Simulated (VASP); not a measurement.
A run of VASP 6.6.1:

The input INCAR:

```
PREC = Accurate ; ENCUT = 520
EDIFF = 1E-6 ; ISMEAR = 0
SIGMA = 0.1 ; LREAL = False
LASPH = True ; NELM = 80
ALGO = Fast ; ISIF = 2
LWAVE = False ; LCHARG = False
GGA = PE ; NBANDS = 24
```

KPOINTS

```
regular mesh
0
Gamma
  18 14 10
```

POSCAR

```
AlNi3
1.0
    2.6159397522      0.0000000000      0.0000000000
    0.0000000000      3.3985803684      0.0000000000
    0.0000000000      0.0000000000      5.1400708140
Al Ni
1 3
Direct
    0.5000000000      0.5000000000      0.5000000000
    0.0000000000      0.0000000000      0.7535723443
    0.0000000000      0.0000000000      0.2464276557
    0.5000000000      0.5000000000      0.0000000000
```

Potentials or basis: VASP PAW PBE potentials, release 64 (Al, Ni).

Launch:

```console
$ cat potpaw_PBE.64/Al/POTCAR potpaw_PBE.64/Ni/POTCAR > POTCAR
$ mpirun -np 1 vasp_std > vasp.out
```

Hardware: 1 thread of Intel(R) Xeon(R) 6975P-C (Granite Rapids) (shared host).

Q: Estimate the wall time of this run.

A: Wall time 4.5 min on 1 thread of Intel(R) Xeon(R) 6975P-C (Granite Rapids) (shared host), peak memory 0.51 GiB. Counts: scf iterations 17, k points 480.
